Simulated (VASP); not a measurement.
# Sn (P-1) in VASP: a series of runs, part 2 of 2

VASP 6.6.1. Earlier steps stand in the parts before.

## (5) Single point, PBEsol (the part above a cut slid along it)

Input file INCAR:

```
SYSTEM = Sn
  PREC = Accurate
  ENCUT = 520
  EDIFF = 1E-6
  ISMEAR = 0
  SIGMA = 0.15
  LREAL = .False.
  LASPH = .True.
  NELM = 80
  ALGO = Fast
  ISIF = 2
  LWAVE = .False.
  LCHARG = .False.
  GGA = PS
  NBANDS = 36
  KPAR = 4
```

Input file KPOINTS:

```
Automatic mesh
0
Gamma
  16 16 4
  0 0 0
```

Input file POSCAR:

```
Sn
1.0
   -1.7265390000      1.7755470000     -2.3383420000
   -1.7265390000     -1.7755470000      2.3383420000
   -1.1510260000      9.4695840000      6.2355786667
Sn
4
Direct
    0.0000000000     -0.5833333333      0.8750000000
    0.2500000000      0.6666666667      0.1250000000
    0.5000000000      0.2500000000      0.3750000000
    0.7500000000     -0.1666666667      0.6250000000
```

Potentials or basis: VASP PAW PBE potentials, release 64 (Sn_d).

Launch:

```console
$ cat potpaw_PBE.64/Sn_d/POTCAR > POTCAR
$ mpirun -np 4 vasp_std > vasp.out
```

OUTCAR:

```text
SYSTEM = Sn
   PREC = Accurate
   ENCUT = 520
   EDIFF = 1E-6
   ISMEAR = 0
   LREAL = .False.
   LASPH = .True.
   NELM = 80
   ISIF = 2
   GGA = PS

 ion  position               nearest neighbor table
   1  0.000  0.417  0.875-   2 3.06   4 3.41   4 3.41   4 3.55   2 3.65
   2  0.250  0.667  0.125-   1 3.06   3 3.41   3 3.41   3 3.55   1 3.65
   3  0.500  0.250  0.375-   4 3.41   2 3.41   2 3.41   4 3.41   2 3.55   4 3.55
   4  0.750  0.833  0.625-   3 3.41   1 3.41   3 3.41   1 3.41   1 3.55   3 3.55

  LATTYP: Found a triclinic cell.
 ALAT       =     3.4060750692
 B/A-ratio  =     1.0000000000
 C/A-ratio  =     3.3459347315
 COS(alpha) =     0.0063240970
 COS(beta)  =     0.1087160027
 COS(gamma) =     0.4861050494

  Lattice vectors:

 A1 = (   1.7265390000,  -1.7755470000,   2.3383420000)
 A2 = (  -1.7265390000,  -1.7755470000,   2.3383420000)
 A3 = (   1.1510260000,  -9.4695840000,  -6.2355786667)

Analysis of symmetry for initial positions (statically):
=====================================================================
 Subroutine PRICEL returns:
 Original cell was already a primitive cell.

 Routine SETGRP: Setting up the symmetry group for a
 triclinic supercell.

 Subroutine GETGRP returns: Found  2 space group operations
 (whereof  1 operations were pure point group operations)
 out of a pool of  2 trial point group operations.

The static configuration has the point symmetry C_1 .
 The point group associated with its full space group is S_2 .

Analysis of symmetry for dynamics (positions and initial velocities):
=====================================================================
 Subroutine PRICEL returns:
 Original cell was already a primitive cell.

 Routine SETGRP: Setting up the symmetry group for a
 triclinic supercell.

 Subroutine GETGRP returns: Found  2 space group operations
 (whereof  1 operations were pure point group operations)
 out of a pool of  2 trial point group operations.

The dynamic configuration has the point symmetry C_1 .
 The point group associated with its full space group is S_2 .

 Subroutine INISYM returns: Found  2 space group operations
 (whereof  1 operations are pure point group operations),
 and found     1 'primitive' translations

----------------------------------------------------------------------------------------

                                     Primitive cell

  volume of cell :     114.6929

  direct lattice vectors                    reciprocal lattice vectors
    -1.726539000  1.775547000 -2.338342000    -0.289596702  0.070400840 -0.160370040
    -1.726539000 -1.775547000  2.338342000    -0.289596702 -0.117334733  0.124732253
    -1.151026000  9.469584000  6.235578667     0.000000000  0.070400840  0.053456680

  length of vectors
     3.406075069  3.406075069 11.396504872     0.338439179  0.336439927  0.088396238

  position of ions in fractional coordinates (direct lattice)
     0.000000000  0.416666667  0.875000000
     0.250000000  0.666666667  0.125000000
     0.500000000  0.250000000  0.375000000
     0.750000000  0.833333333  0.625000000

  ion indices of the primitive-cell ions
   primitive index   ion index
                 1           1
                 2           2
                 3           3
                 4           4

[... 29 lines left out ...]
  0.062500  0.000000  0.000000      2.000000
  0.125000  0.000000  0.000000      2.000000
  0.187500  0.000000  0.000000      2.000000
  0.250000  0.000000  0.000000      2.000000
  0.312500  0.000000  0.000000      2.000000
[... 16 lines left out ...]
 -0.187500  0.062500 -0.000000      2.000000
 -0.125000  0.062500 -0.000000      2.000000
 [... further k-points ...]
   k-points           NKPTS =    516   k-points in BZ     NKDIM =    516   number of bands    NBANDS=     36
   number of dos      NEDOS =    301   number of ions     NIONS =      4
   total plane-waves  NPLWV =  70560
   dimension x,y,z NGX =    28 NGY =   28 NGZ =   90
   dimension x,y,z NGXF=    56 NGYF=   56 NGZF=  180
   ions per type =               4
   NGX,Y,Z   is equivalent  to a cutoff of  13.67, 13.67, 13.13 a.u.
   NGXF,Y,Z  is equivalent  to a cutoff of  27.33, 27.33, 26.26 a.u.
 SYSTEM =  Sn
   PREC   = accura    normal or accurate (medium, high low for compatibility)
   ISTART =      0    job   : 0-new  1-cont  2-samecut
   ICHARG =      2    charge: 1-file 2-atom 10-const
   ISPIN  =      1    spin polarized calculation?
   LNONCOLLINEAR =      F non collinear calculations
   LSORBIT =      F    spin-orbit coupling
   LASPH  =      T    aspherical Exc in radial PAW
   ENCUT  =  520.0 eV  38.22 Ry    6.18 a.u.   6.33  6.33 21.19*2*pi/ulx,y,z
   NELM   =     80;   NELMIN=  2; NELMDL= -5     # of ELM steps
   EDIFF  = 0.1E-05   stopping-criterion for ELM
   LREAL  =      F    real-space projection
   EDIFFG = 0.1E-04   stopping-criterion for IOM
   NSW    =      0    number of steps for IOM
   IBRION =     -1    ionic relax: 0-MD 1-quasi-New 2-CG
   NFREE  =      0    steps in history (QN), initial steepest desc. (CG)
   ISIF   =      2    stress and relaxation
   ISYM   =      2    0-nonsym 1-usesym 2-fastsym
   POTIM  = 0.5000    time-step for ionic-motion
   TEBEG  =    0.0;   TEEND  =   0.0 temperature during run
   PSTRESS=    0.0 pullay stress
   NELECT =      56.0000    total number of electrons
   NUPDOWN=      -1.0000    fix difference up-down
   EMIN   =  10.00;   EMAX   =-10.00  energy-range for DOS
   EFERMI =   0.00;   METHOD = LEGACY
   ISMEAR =     0;   SIGMA  =   0.15  broadening in eV -4-tet -1-fermi 0-gaus
   EFERMI_NEDOS =   21; number of points for ismear=-14 and -15
   IALGO  =     68    algorithm
   IMIX   =      4    mixing-type and parameters
     AMIX     =   0.40;   BMIX     =  1.00
     AMIX_MAG =   1.60;   BMIX_MAG =  1.00
  volume/ion in A,a.u.               =      28.67       193.50
  Fermi-wavevector in a.u.,A,eV,Ry     =   1.289116  2.436076 22.610433  1.661820
  Thomas-Fermi vector in A             =   2.421028
   LORBIT       =      0    0 simple, 1 ext, 2 COOP (PROOUT), +10 PAW based schemes
   GGA     = PS    functional components
   LHFCALC =     F    Hartree Fock is set to
   AEXX    =    0.0000 exact exchange contribution
   IVDW    =     0    specifies the selected vdW correction
   LEPSILON=     F    determine dielectric tensor
   LRPA    =     F    only Hartree local field effects (RPA)
 non-spin polarized calculation
 RMM-DIIS sequential band-by-band and
 Gauss-broadening in eV      SIGMA  =   0.15
  energy-cutoff  :      520.00
  volume of cell :      114.69
 maximum number of plane-waves:      3119
 NGX is ok and might be reduce to    28

 number of electron      55.9999983 magnetization

 Free energy of the ion-electron system (eV)
  ---------------------------------------------------
  ext. energy  EPLUGINS =         0.00000000
  ---------------------------------------------------
  free energy    TOTEN  =       -16.80954533 eV

  energy without entropy =      -16.78457078  energy(sigma->0) =      -16.79705806

 E-fermi :   7.3319     XC(G=0): -10.2492

 val. band max:        7.3315611573   @ k =   0.2500   0.2500   0.2500
 cond. band min:       7.3319435912   @ k =   0.3125   0.2500   0.5000
 fundamental gap:      0.0003824339
 Fermi energy:         7.3319008584

 k-point     1 :       0.0000    0.0000    0.0000
  band No.  band energies     occupation
      1     -14.1384      2.00000
      2     -14.1153      2.00000
      3     -14.1088      2.00000
      4     -14.1066      2.00000
      5     -14.1010      2.00000
      6     -14.0917      2.00000
[... 925 lines left out ...]
     35      14.1087      0.00000
     36      14.7020      0.00000

 [... further k-points ...]

------------------------ aborting loop because EDIFF is reached ----------------------------------------

  FORCE on cell =-STRESS in cart. coord.  units (eV):
  Direction    XX          YY          ZZ          XY          YZ          ZX
  --------------------------------------------------------------------------------------
  -------------------------------------------------------------------------------------
  Total       -2.6531701     -2.3994330     -2.5349652     -0.1412864      0.3490899     -0.2535380
  in kB      -37.0628742    -33.5183506    -35.4116370     -1.9736696      4.8765337     -3.5417427
  external PRESSURE =     -35.3309539 kB  Pullay stress =       0.0000000 kB

 VOLUME and BASIS-vectors are now :
 -----------------------------------------------------------------------------
  energy-cutoff  :      520.00
  volume of cell :      114.69
      direct lattice vectors                 reciprocal lattice vectors
    -1.726539000  1.775547000 -2.338342000    -0.289596702  0.070400840 -0.160370040
    -1.726539000 -1.775547000  2.338342000    -0.289596702 -0.117334733  0.124732253
    -1.151026000  9.469584000  6.235578667     0.000000000  0.070400840  0.053456680

 POSITION                                       TOTAL-FORCE (eV/Angst)
 -----------------------------------------------------------------------------------
     -1.72654      7.54607      6.43044         0.083974     -0.213951     -0.136535
     -1.72654      0.44389      1.75376        -0.083974      0.213951      0.136535
     -1.72654      3.99498      1.75376        -0.026173      0.015834     -0.007496
     -3.45308      5.77053      4.09210         0.026173     -0.015834      0.007496
 -----------------------------------------------------------------------------------
    total drift:                                0.000029      0.000003     -0.000015

  FREE ENERGIE OF THE ION-ELECTRON SYSTEM (eV)
  ---------------------------------------------------
  free  energy   TOTEN  =       -16.8095453308 eV

  energy  without entropy=      -16.7845707799  energy(sigma->0) =      -16.79705806
```

OSZICAR:

```text
N       E                     dE             d eps       ncg     rms          rms(c)
DAV:   1     0.552911836857E+03    0.55291E+03   -0.28412E+04 37452   0.244E+03
DAV:   2     0.588778258436E+02   -0.49403E+03   -0.48626E+03 37152   0.584E+02
DAV:   3    -0.132082984476E+02   -0.72086E+02   -0.70790E+02 41480   0.194E+02
DAV:   4    -0.167721660185E+02   -0.35639E+01   -0.35287E+01 42392   0.462E+01
DAV:   5    -0.168825397724E+02   -0.11037E+00   -0.11033E+00 47084   0.820E+00    0.250E+00
RMM:   6    -0.168258938337E+02    0.56646E-01   -0.95070E-02 43186   0.286E+00    0.140E+00
RMM:   7    -0.168096707379E+02    0.16223E-01   -0.66009E-02 43348   0.218E+00    0.186E-01
RMM:   8    -0.168096178082E+02    0.52930E-04   -0.10319E-02 55901   0.810E-01    0.958E-02
RMM:   9    -0.168094960956E+02    0.12171E-03   -0.15662E-03 48023   0.389E-01    0.424E-02
RMM:  10    -0.168095369203E+02   -0.40825E-04   -0.76573E-04 57573   0.179E-01    0.855E-03
RMM:  11    -0.168095446667E+02   -0.77464E-05   -0.79781E-05 61144   0.553E-02    0.329E-03
RMM:  12    -0.168095458380E+02   -0.11713E-05   -0.96134E-06 40201   0.247E-02    0.170E-03
RMM:  13    -0.168095453308E+02    0.50723E-06   -0.24631E-06 23109   0.121E-02
   1 F= -.16809545E+02 E0= -.16797058E+02  d E =-.249746E-01
```

stdout:

```text
POSCAR found type information on POSCAR Sn
 POSCAR found :  1 types and       4 ions
 scaLAPACK will be used
 -----------------------------------------------------------------------------
|                                                                             |
|                                                                             |
|     You enforced a specific xc type in the INCAR file but a different       |
|     I HOPE YOU KNOW WHAT YOU ARE DOING!                                     |
|                                                                             |
 -----------------------------------------------------------------------------

 LDA part: xc-table for (Slater+PW92), standard interpolation
 POSCAR, INCAR and KPOINTS ok, starting setup
 FFT: planning ... GRIDC
 FFT: planning ... GRID_SOFT
 FFT: planning ... GRID
 WAVECAR not read
 entering main loop
WARNING in EDDRMM: call to ZHEGV failed, returncode =   8  4     34
WARNING in EDDRMM: call to ZHEGV failed, returncode =   6  3     35
WARNING in EDDRMM: call to ZHEGV failed, returncode =   8  4     34
WARNING in EDDRMM: call to ZHEGV failed, returncode =   6  3     33
WARNING in EDDRMM: call to ZHEGV failed, returncode =   6  3     36
```

It took 8.9 min on 4 MPI ranks of Oxide Virtual Turin-like, shared host; peak memory 1.4 GiB.

What came out:

```yaml
Free_energy: -16.8095 eV
Pressure: -3.5 GPa
Largest_force: 0.267 eV/Å
Band_gap_on_the_k_mesh: zero (bands 28 and 29 overlap by 7.20 eV)
```

Forces on the atoms (eV/Å):
```
Sn   0.084 -0.214 -0.137
Sn  -0.084  0.214  0.137
Sn  -0.026  0.016 -0.007
Sn   0.026 -0.016  0.007
```

Caveat: the cell differs from its parent crystal (the part above a cut slid along it); the cell stands under tension; the PAW data sets were made with another functional, which shifts forces and pressure a little; spin-orbit coupling is left out, which moves the levels of the heavy elements.

## (6) Summary

| cell | further INCAR settings | gap on the mesh (eV) | pressure (GPa) | largest force (eV/Å) |
| --- | --- | --- | --- | --- |
| a = 3.406, b = 3.406, c = 11.620 Å, angles 95.9, 76.8, 119.1°, 4 atoms | ALGO = Fast; EDIFF = 1e-06; NBANDS = 36 | none | -3.6 | 0.17 |
| a = 3.406, b = 3.406, c = 12.148 Å, angles 103.7, 69.1, 119.1°, 4 atoms | ALGO = Fast; EDIFF = 1e-07; NBANDS = 36 | none | -3.2 | 0.62 |
| a = 3.406, b = 3.406, c = 11.534 Å, angles 98.9, 79.7, 119.1°, 4 atoms | ALGO = Fast; EDIFF = 1e-07; NBANDS = 36 | none | -3.7 | 0.04 |
| a = 3.406, b = 3.406, c = 11.397 Å, angles 90.4, 83.8, 119.1°, 4 atoms | ALGO = Fast; EDIFF = 1e-06; NBANDS = 36 | none | -3.5 | 0.27 |

Alike in all rows: task single point; level PBEsol; potentials or basis VASP PAW PBE potentials, release 64 (Sn_d); no spin polarisation; k mesh 16 × 16 × 4; cutoff (eV) 520; smearing gaussian 0.15 eV.

Caveats: the cell stands under tension; the PAW data sets were made with another functional, which shifts forces and pressure a little; spin-orbit coupling is left out, which moves the levels of the heavy elements.

Total energies depend on the potentials used, so only differences within one code and one set of settings carry meaning.
